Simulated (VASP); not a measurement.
Wanted: the native input for a VASP 6.6.1 run.

- Task: single point
- Functional: PBE
- Potentials or basis: VASP PAW PBE potentials, release 64 (Fe, O)
- Cutoff: 520 eV
- k mesh: 7 × 7 × 7
- Occupations: fermi-dirac, width 0.05 eV
- Spin: collinear spin, ferromagnetic start
- Starting moments: [3.0, 3.0, 3.0, 3.0, 0.0, 0.0, 0.0, 0.0, 0.0, 0.0] μB
- Hubbard terms: Fe d U = 2.0 eV
- Dipole correction: no
- k mesh for the DOS: 11 × 11 × 11
- Occupations for the DOS: tetrahedron
- Further INCAR settings: ALGO = Normal; EDIFF = 1e-06; NBANDS = 49

Crystal: Fe2O3.

```
CELL_PARAMETERS angstrom
2.51900 1.45435 4.59067
-2.51900 1.45435 4.59067
0.00000 -2.90869 4.59067
ATOMIC_POSITIONS crystal
Fe 0.35530 0.35530 0.35530
Fe 0.14470 0.14470 0.14470
Fe 0.64470 0.64470 0.64470
Fe 0.85530 0.85530 0.85530
O 0.55590 0.25000 0.94410
O 0.25000 0.94410 0.55590
O 0.94410 0.55590 0.25000
O 0.44410 0.75000 0.05590
O 0.75000 0.05590 0.44410
O 0.05590 0.44410 0.75000
```

One way to write it, as run:

POSCAR

```
Fe2O3
1.0
    2.5190000000      1.4543453281      4.5906666667
   -2.5190000000      1.4543453281      4.5906666667
    0.0000000000     -2.9086906562      4.5906666667
Fe O
4 6
Direct
    0.3553000000      0.3553000000      0.3553000000
    0.1447000000      0.1447000000      0.1447000000
    0.6447000000      0.6447000000      0.6447000000
    0.8553000000      0.8553000000      0.8553000000
    0.5559000000      0.2500000000      0.9441000000
    0.2500000000      0.9441000000      0.5559000000
    0.9441000000      0.5559000000      0.2500000000
    0.4441000000      0.7500000000      0.0559000000
    0.7500000000      0.0559000000      0.4441000000
    0.0559000000      0.4441000000      0.7500000000
```

INCAR.step1

```
ALGO = Normal ; EDIFF = 1E-6
ENCUT = 520 ; GGA = PE
GGA_COMPAT = F ; ISIF = 2
ISMEAR = -1 ; ISPIN = 2
KPAR = 4 ; LASPH = T
LCHARG = T ; LDAU = T
LDAUJ = 0 0 ; LDAUL = 2 -1
LDAUPRINT = 1 ; LDAUTYPE = 2
LDAUU = 2 0 ; LMAXMIX = 4
LORBIT = 11 ; LREAL = F
LWAVE = F ; MAGMOM = 3 3 3 3 0 0 0 0 0 0
NBANDS = 49 ; NEDOS = 2001
NELM = 200 ; PREC = Accurate
SIGMA = 0.05
```

KPOINTS.step1

```
k-points
0
Gamma
  7 7 7
```

INCAR.step2

```
ALGO = Normal ; EDIFF = 1E-6
ENCUT = 520 ; GGA = PE
GGA_COMPAT = F ; ICHARG = 11
ISIF = 2 ; ISMEAR = -5
ISPIN = 2 ; KPAR = 4
LASPH = T ; LCHARG = F
LDAU = T ; LDAUJ = 0 0
LDAUL = 2 -1 ; LDAUPRINT = 1
LDAUTYPE = 2 ; LDAUU = 2 0
LMAXMIX = 4 ; LORBIT = 11
LREAL = F ; LWAVE = F
MAGMOM = 3 3 3 3 0 0 0 0 0 0 ; NBANDS = 49
NEDOS = 2001 ; NELM = 200
PREC = Accurate ; SIGMA = 0.05
```

KPOINTS.step2

```
k-points
0
Gamma
  11 11 11
```

Potentials or basis: VASP PAW PBE potentials, release 64 (Fe, O).

Launch:

```console
$ cat potpaw_PBE.64/Fe/POTCAR potpaw_PBE.64/O/POTCAR > POTCAR
$ cp INCAR.step1 INCAR
$ cp KPOINTS.step1 KPOINTS
$ mpirun -np 4 vasp_std > vasp.out
$ cp INCAR.step2 INCAR
$ cp KPOINTS.step2 KPOINTS
$ mpirun -np 4 vasp_std > vasp.out
```

It gave:

- Net moment: 19.95 μB per cell
- Site moments: Fe +4.21; O +0.42 μB
- Valence electrons inside the program's atomic spheres: Fe 6.75; O 5.05

Caveat: the run started ferromagnetic, and an antiferromagnetic order may lie lower in energy.

Wall time 8.7 min on 4 MPI ranks on Oxide Virtual Turin-like Processor, with other jobs on the host, peak memory 0.94 GiB a rank.
